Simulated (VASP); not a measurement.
# RhN (Pm-3m) in VASP: notebook

The runs below take RhN through single point, with LDA+U.

All numbers are computed with VASP 6.6.1; they aren't measurements. Logs are shortened: lines on timing, memory, paths and dates and some standing lists are left out, and cuts for length are marked.

## Step 1: The cell of the first run

It takes space group Pm-3m (No. 221, cubic). Conventional cell: a = 2.666 Å, b = 2.666 Å, c = 2.666 Å, α = 90.00°, β = 90.00°, γ = 90.00°. Rh (site symmetry m-3m) has 8 N at 2.31 Å and 6 Rh at 2.67 Å within 3.1 Å. Within 3.1 Å of N (site symmetry m-3m) lie 8 Rh at 2.31 Å and 6 N at 2.67 Å.

## Step 2: Single point, LDA+U, collinear spin, ferromagnetic start

The input, INCAR:

```
ALGO = Normal
EDIFF = 1E-6
ENCUT = 600
GGA_COMPAT = False
ISIF = 2
ISMEAR = 0
ISPIN = 2
LASPH = True
LCHARG = True
LDAU = True
LDAUJ = 0 0
LDAUL = 2 -1
LDAUPRINT = 1
LDAUTYPE = 2
LDAUU = 8 0
LELF = True
LMAXMIX = 4
LORBIT = 11
LREAL = False
LVHAR = True
LWAVE = False
MAGMOM = 4 0
NBANDS = 21
NELM = 200
PREC = Accurate
SIGMA = 0.05
```

The input, KPOINTS:

```
k-points
0
Gamma
  7 7 7
```

The input, POSCAR:

```
RhN
1.0
    2.6663967600      0.0000000000      0.0000000000
    0.0000000000      2.6663967600      0.0000000000
    0.0000000000      0.0000000000      2.6663967600
Rh N
1 1
Direct
    0.0000000000      0.0000000000      0.0000000000
    0.5000000000      0.5000000000      0.5000000000
```

Potentials or basis: VASP PAW LDA potentials, release 64 (Rh_pv, N).

Command:

```console
$ cat potpaw_LDA.64/Rh_pv/POTCAR potpaw_LDA.64/N/POTCAR > POTCAR
$ mpirun -np 1 vasp_std > vasp.out
```

OUTCAR:

```text
EDIFF = 1E-6
   ENCUT = 600
   ISIF = 2
   ISMEAR = 0
   ISPIN = 2
   LASPH = True
   LORBIT = 11
   LREAL = False
   NELM = 200
   PREC = Accurate

 ion  position               nearest neighbor table
   1  0.000  0.000  0.000-   2 2.31   2 2.31   2 2.31   2 2.31   2 2.31   2 2.31   2 2.31   2 2.31

   2  0.500  0.500  0.500-   1 2.31   1 2.31   1 2.31   1 2.31   1 2.31   1 2.31   1 2.31   1 2.31

  LATTYP: Found a simple cubic cell.
 ALAT       =     2.6663967600

  Lattice vectors:

 A1 = (   2.6663967600,   0.0000000000,   0.0000000000)
 A2 = (   0.0000000000,   2.6663967600,   0.0000000000)
 A3 = (   0.0000000000,   0.0000000000,   2.6663967600)

Analysis of symmetry for initial positions (statically):
=====================================================================
 Subroutine PRICEL returns:
 Original cell was already a primitive cell.

 Routine SETGRP: Setting up the symmetry group for a
 simple cubic supercell.

 Subroutine GETGRP returns: Found 48 space group operations
 (whereof 48 operations were pure point group operations)
 out of a pool of 48 trial point group operations.

The static configuration has the point symmetry O_h .

Analysis of symmetry for dynamics (positions and initial velocities):
=====================================================================
 Subroutine PRICEL returns:
 Original cell was already a primitive cell.

 Routine SETGRP: Setting up the symmetry group for a
 simple cubic supercell.

 Subroutine GETGRP returns: Found 48 space group operations
 (whereof 48 operations were pure point group operations)
 out of a pool of 48 trial point group operations.

The dynamic configuration has the point symmetry O_h .

Analysis of structural, dynamic, and magnetic symmetry:
=====================================================================
 Subroutine PRICEL returns:
 Original cell was already a primitive cell.

 Routine SETGRP: Setting up the symmetry group for a
 simple cubic supercell.

 Subroutine GETGRP returns: Found 48 space group operations
 (whereof 48 operations were pure point group operations)
 out of a pool of 48 trial point group operations.

The overall configuration has the point symmetry O_h .

 Subroutine INISYM returns: Found 48 space group operations
 (whereof 48 operations are pure point group operations),
 and found     1 'primitive' translations

----------------------------------------------------------------------------------------

                                     Primitive cell

  volume of cell :      18.9572

  direct lattice vectors                    reciprocal lattice vectors
     2.666396760  0.000000000  0.000000000     0.375037959  0.000000000  0.000000000
     0.000000000  2.666396760  0.000000000     0.000000000  0.375037959  0.000000000
     0.000000000  0.000000000  2.666396760     0.000000000  0.000000000  0.375037959

  length of vectors
     2.666396760  2.666396760  2.666396760     0.375037959  0.375037959  0.375037959

  position of ions in fractional coordinates (direct lattice)
     0.000000000  0.000000000  0.000000000
     0.500000000  0.500000000  0.500000000

  ion indices of the primitive-cell ions
   primitive index   ion index
                 1           1
                 2           2

----------------------------------------------------------------------------------------

 KPOINTS: k-points

Automatic generation of k-mesh.
 Grid dimensions read from file:
 generate k-points for:    7    7    7

 Generating k-lattice:

  Cartesian coordinates                     Fractional coordinates (reciprocal lattice)
     0.053576851  0.000000000  0.000000000     0.142857143  0.000000000  0.000000000
     0.000000000  0.053576851  0.000000000     0.000000000  0.142857143  0.000000000
     0.000000000  0.000000000  0.053576851     0.000000000  0.000000000  0.142857143
[... 66 lines left out ...]
   EFERMI =   0.00;   METHOD = LEGACY
   ISMEAR =     0;   SIGMA  =   0.05  broadening in eV -4-tet -1-fermi 0-gaus
   EFERMI_NEDOS =   21; number of points for ismear=-14 and -15
   IALGO  =     38    algorithm
   IMIX   =      4    mixing-type and parameters
     AMIX     =   0.40;   BMIX     =  1.00
     AMIX_MAG =   1.60;   BMIX_MAG =  1.00
  volume/ion in A,a.u.               =       9.48        63.96
  Fermi-wavevector in a.u.,A,eV,Ry     =   1.666582  3.149384 37.790128  2.777496
  Thomas-Fermi vector in A             =   2.752753
   LORBIT       =     11    0 simple, 1 ext, 2 COOP (PROOUT), +10 PAW based schemes
 LDA+U is selected, type is set to LDAUTYPE =  2
   angular momentum for each species LDAUL =     2   -1
   U (eV)           for each species LDAUU =   8.0  0.0
   J (eV)           for each species LDAUJ =   0.0  0.0
   GGA     = CA    functional components
   LHFCALC =     F    Hartree Fock is set to
   AEXX    =    0.0000 exact exchange contribution
   IVDW    =     0    specifies the selected vdW correction
   LEPSILON=     F    determine dielectric tensor
   LRPA    =     F    only Hartree local field effects (RPA)
 spin polarized calculation
 Gauss-broadening in eV      SIGMA  =   0.05
  energy-cutoff  :      600.00
  volume of cell :       18.96
 maximum number of plane-waves:       651
 NGX is ok and might be reduce to    24

atom =   1  type =  1  l = 2

 onsite density matrix

spin component  1

  0.9201 -0.0000 -0.0000  0.0000  0.0000
 -0.0000  0.9201 -0.0000  0.0000  0.0000
 -0.0000 -0.0000  0.9552 -0.0000 -0.0000
  0.0000  0.0000 -0.0000  0.9201 -0.0000
  0.0000  0.0000 -0.0000 -0.0000  0.9552

spin component  2

  0.2210  0.0000  0.0000 -0.0000 -0.0000
  0.0000  0.2210 -0.0000 -0.0000 -0.0000
  0.0000 -0.0000  0.9410  0.0000  0.0000
 -0.0000 -0.0000  0.0000  0.2210  0.0000
 -0.0000 -0.0000  0.0000  0.0000  0.9410

 occupancies and eigenvectors

  o =  0.2210  v =  0.0000  0.0000  0.0000  0.0000  0.0000  0.9982 -0.0514 -0.0000  0.0317 -0.0000      0.0000  0.0000  0.0000  0.0000  0.0000  0.0000  0.0000  0.0000  0.0000  0.0000
  o =  0.2210  v =  0.0000  0.0000  0.0000  0.0000  0.0000 -0.0490 -0.9960 -0.0000 -0.0742  0.0000      0.0000  0.0000  0.0000  0.0000  0.0000  0.0000  0.0000  0.0000  0.0000  0.0000
  o =  0.2210  v =  0.0000  0.0000  0.0000  0.0000  0.0000  0.0353  0.0725  0.0000 -0.9967  0.0000      0.0000  0.0000  0.0000  0.0000  0.0000  0.0000  0.0000  0.0000  0.0000  0.0000
  o =  0.9201  v = -0.1751 -0.9518  0.0000  0.2520  0.0000  0.0000  0.0000  0.0000  0.0000  0.0000      0.0000  0.0000  0.0000  0.0000  0.0000  0.0000  0.0000  0.0000  0.0000  0.0000
  o =  0.9201  v =  0.9796 -0.1941  0.0000 -0.0526  0.0000  0.0000  0.0000  0.0000  0.0000  0.0000      0.0000  0.0000  0.0000  0.0000  0.0000  0.0000  0.0000  0.0000  0.0000  0.0000
  o =  0.9201  v =  0.0990  0.2377  0.0000  0.9663  0.0000  0.0000  0.0000  0.0000  0.0000  0.0000      0.0000  0.0000  0.0000  0.0000  0.0000  0.0000  0.0000  0.0000  0.0000  0.0000
  o =  0.9410  v =  0.0000  0.0000  0.0000  0.0000  0.0000 -0.0000 -0.0000  0.0678  0.0000  0.9977      0.0000  0.0000  0.0000  0.0000  0.0000  0.0000  0.0000  0.0000  0.0000  0.0000
  o =  0.9410  v =  0.0000  0.0000  0.0000  0.0000  0.0000  0.0000 -0.0000  0.9977 -0.0000 -0.0678      0.0000  0.0000  0.0000  0.0000  0.0000  0.0000  0.0000  0.0000  0.0000  0.0000
  o =  0.9552  v = -0.0000  0.0000  0.9998 -0.0000  0.0210  0.0000  0.0000  0.0000  0.0000  0.0000      0.0000  0.0000  0.0000  0.0000  0.0000  0.0000  0.0000  0.0000  0.0000  0.0000
  o =  0.9552  v =  0.0000  0.0000 -0.0210 -0.0000  0.9998  0.0000  0.0000  0.0000  0.0000  0.0000      0.0000  0.0000  0.0000  0.0000  0.0000  0.0000  0.0000  0.0000  0.0000  0.0000

 number of electron      19.9999999 magnetization       1.9999511

 Free energy of the ion-electron system (eV)
  ---------------------------------------------------
  ext. energy  EPLUGINS =         0.00000000
  ---------------------------------------------------
  free energy    TOTEN  =        -8.71719797 eV

  energy without entropy =       -8.71670037  energy(sigma->0) =       -8.71694917

 E-fermi :  11.7834     XC(G=0): -14.4569

 val. band max:       11.7477511739   @ k =   0.2857   0.2857   0.2857
 cond. band min:      12.0514590866   @ k =   0.4286   0.4286   0.0000
 fundamental gap:      0.3037079127
 Fermi energy:        11.7834212660

 spin component 1

 k-point     1 :       0.0000    0.0000    0.0000
  band No.  band energies     occupation
      1     -35.9222      1.00000
      2     -35.9222      1.00000
      3     -35.9222      1.00000
      4      -5.2536      1.00000
      5       2.2375      1.00000
      6       2.2375      1.00000
[... 469 lines left out ...]
     20      34.7787      0.00000
     21      44.1279      0.00000
 Fermi energy:        11.7834212660

 spin component 2

 k-point     1 :       0.0000    0.0000    0.0000
  band No.  band energies     occupation
      1     -34.4328      1.00000
      2     -34.4328      1.00000
      3     -34.4327      1.00000
      4      -5.2381      1.00000
      5       3.1856      1.00000
      6       3.1856      1.00000
[... 469 lines left out ...]
     20      37.6386      0.00000
     21      44.7640      0.00000

------------------------ aborting loop because EDIFF is reached ----------------------------------------

  FORCE on cell =-STRESS in cart. coord.  units (eV):
  Direction    XX          YY          ZZ          XY          YZ          ZX
  --------------------------------------------------------------------------------------
  -------------------------------------------------------------------------------------
  Total        2.1852202      2.1852202      2.1852202      0.0000000      0.0000000      0.0000000
  in kB      184.6849359    184.6849359    184.6849359      0.0000000      0.0000000      0.0000000
  external PRESSURE =     184.6849359 kB  Pullay stress =       0.0000000 kB

 VOLUME and BASIS-vectors are now :
 -----------------------------------------------------------------------------
  energy-cutoff  :      600.00
  volume of cell :       18.96
      direct lattice vectors                 reciprocal lattice vectors
     2.666396760  0.000000000  0.000000000     0.375037959  0.000000000  0.000000000
     0.000000000  2.666396760  0.000000000     0.000000000  0.375037959  0.000000000
     0.000000000  0.000000000  2.666396760     0.000000000  0.000000000  0.375037959

 POSITION                                       TOTAL-FORCE (eV/Angst)
 -----------------------------------------------------------------------------------
      0.00000      0.00000      0.00000         0.000000      0.000000      0.000000
      1.33320      1.33320      1.33320         0.000000      0.000000      0.000000
 -----------------------------------------------------------------------------------
    total drift:                                0.000000      0.000000     -0.000000

  FREE ENERGIE OF THE ION-ELECTRON SYSTEM (eV)
  ---------------------------------------------------
  free  energy   TOTEN  =        -8.7171979749 eV

  energy  without entropy=       -8.7167003741  energy(sigma->0) =       -8.71694917

 total charge

# of ion       s       p       d       tot
------------------------------------------
    1        0.319   6.291   7.163  13.773
    2        1.281   2.272   0.000   3.553
--------------------------------------------------
tot          1.600   8.563   7.163  17.326

 magnetization (x)

# of ion       s       p       d       tot
------------------------------------------
    1        0.026   0.033   2.118   2.178
    2        0.049  -0.160   0.000  -0.112
--------------------------------------------------
tot          0.075  -0.127   2.118   2.066
```

Wall time 15 s (1 thread of Intel Xeon (Emerald Rapids), shared host); peak memory 0.14 GiB.

Results:

```yaml
Free_energy: -8.7172 eV
Pressure: 18.5 GPa
Band_gap_on_the_k_mesh: zero (filled and empty bands overlap)
Net_moment: 2.00 μB per cell
Site_moments: Rh +2.18; N -0.11 μB
Valence_electrons_inside_the_program's_atomic_spheres: Rh 13.77; N 3.55
```

Eigenvalues of the final occupation matrices:
```csv
site,spin,trace,eigenvalues
site 1 d,1,4.67,0.92 0.92 0.92 0.96 0.96
site 1 d,2,2.54,0.22 0.22 0.22 0.94 0.94
```

Caveat: the cell stands under pressure.

## Step 3: Single point, LDA+U, collinear spin, zero start

The input, INCAR:

```
SYSTEM = RhN
ALGO = Normal ; EDIFF = 1E-6
ENCUT = 600 ; GGA_COMPAT = .False.
ISIF = 2 ; ISMEAR = 0
ISPIN = 2 ; LASPH = .True.
LCHARG = .True. ; LDAU = .True.
LDAUJ = 0 0 ; LDAUL = 2 -1
LDAUPRINT = 1 ; LDAUTYPE = 2
LDAUU = 8 0 ; LELF = .True.
LMAXMIX = 4 ; LORBIT = 11
LREAL = .False. ; LVHAR = .True.
LWAVE = .False. ; MAGMOM = 0 0
NBANDS = 21 ; NELM = 200
NUPDOWN = 0.0 ; PREC = Accurate
SIGMA = 0.05
```

The input, KPOINTS:

```
k-points
0
Gamma
  7 7 7
  0 0 0
```

POSCAR is that of step 2.

Potentials or basis: VASP PAW LDA potentials, release 64 (Rh_pv, N).

Command:

```console
$ cat potpaw_LDA.64/Rh_pv/POTCAR potpaw_LDA.64/N/POTCAR > POTCAR
$ mpirun -np 1 vasp_std > vasp.out
```

Wall time 23 s (1 thread of Intel Xeon (Emerald Rapids), shared host); peak memory 0.14 GiB.

The run converged. Its results:

```yaml
Free_energy: -7.8085 eV
Pressure: -16.2 GPa
Net_moment: 0.00 μB per cell
Valence_electrons_inside_the_program's_atomic_spheres: Rh 13.98; N 3.43
```

Eigenvalues of the final occupation matrices:
| site | spin | trace | eigenvalues |
| --- | --- | --- | --- |
| site 1 d | 1 | 3.76 | 0.65 0.65 0.65 0.91 0.91 |
| site 1 d | 2 | 3.76 | 0.65 0.65 0.65 0.91 0.91 |

Caveat: the cell stands under tension; the total moment is fixed, so each spin has its own Fermi level.

## Step 4: Single point, LDA+U, collinear spin, ferromagnetic start

The input, INCAR:

```
SYSTEM = RhN
PREC = Accurate ; ENCUT = 600
EDIFF = 1E-6 ; ISMEAR = 0
SIGMA = 0.05 ; LREAL = .FALSE.
LASPH = .TRUE. ; NELM = 200
ALGO = Normal ; ISIF = 2
LWAVE = .FALSE. ; LCHARG = .TRUE.
ISPIN = 2 ; MAGMOM = 2.52 1.47
LORBIT = 11 ; NUPDOWN = 4.0
LMAXMIX = 4 ; LDAU = .TRUE.
LDAUTYPE = 2 ; LDAUL = 2 -1
LDAUU = 8 0 ; LDAUJ = 0 0
LDAUPRINT = 1 ; GGA = CA
LELF = .TRUE. ; LVHAR = .TRUE.
NBANDS = 21 ; GGA_COMPAT = .FALSE.
```

The input, KPOINTS:

```
regular mesh
0
G
  7 7 7
  0 0 0
```

POSCAR is that of step 3.

Command:

```console
$ cat potpaw_LDA.64/Rh_pv/POTCAR potpaw_LDA.64/N/POTCAR > POTCAR
$ mpirun -np 1 vasp_std > vasp.out
```

Run time: 15 s. Hardware: 1 thread of Intel Xeon (Emerald Rapids), shared host; peak memory 0.14 GiB.

The run converged. Its results:

* Free energy: -6.7631 eV
* Pressure: 31.7 GPa
* Net moment: 4.00 μB per cell
* Site moments: Rh +2.81; N +0.96 μB
* Valence electrons inside the program's atomic spheres: Rh 13.68; N 3.61

Eigenvalues of the final occupation matrices:
```tsv
site	spin	trace	eigenvalues
site 1 d	1	4.94	0.96 0.96 1.00 1.00 1.00
site 1 d	2	2.16	0.30 0.30 0.30 0.63 0.63
```

Caveat: the cell stands under pressure; the total moment is fixed, so each spin has its own Fermi level and the state may be an excited one. The state reached can hang on the start; a lower one may exist.

## Step 5: Summary

```csv
spin,fixed moment (μB),pressure (GPa),moment (μB)
"collinear, ferromagnetic start",-,18.5,2.00
"collinear, zero start",0.0,-16.2,0.00
"collinear, ferromagnetic start",4.0,31.7,4.00
```

Alike in all rows: task single point; level LDA+U; potentials or basis VASP PAW LDA potentials, release 64 (Rh_pv, N); Rh d U = 8.0 eV; cell as given; k mesh 7 × 7 × 7; cutoff (eV) 600; smearing gaussian 0.05 eV.

Caveats: the cell stands under pressure (at least some runs); the cell stands under tension (at least some runs); the total moment is fixed, so each spin has its own Fermi level (at least some runs); the total moment is fixed, so each spin has its own Fermi level and the state may be an excited one (at least some runs).

Absolute energies hang on the potentials; compare differences alone.

The gap in the log of VASP goes by the Fermi energy; the results here count the filled bands.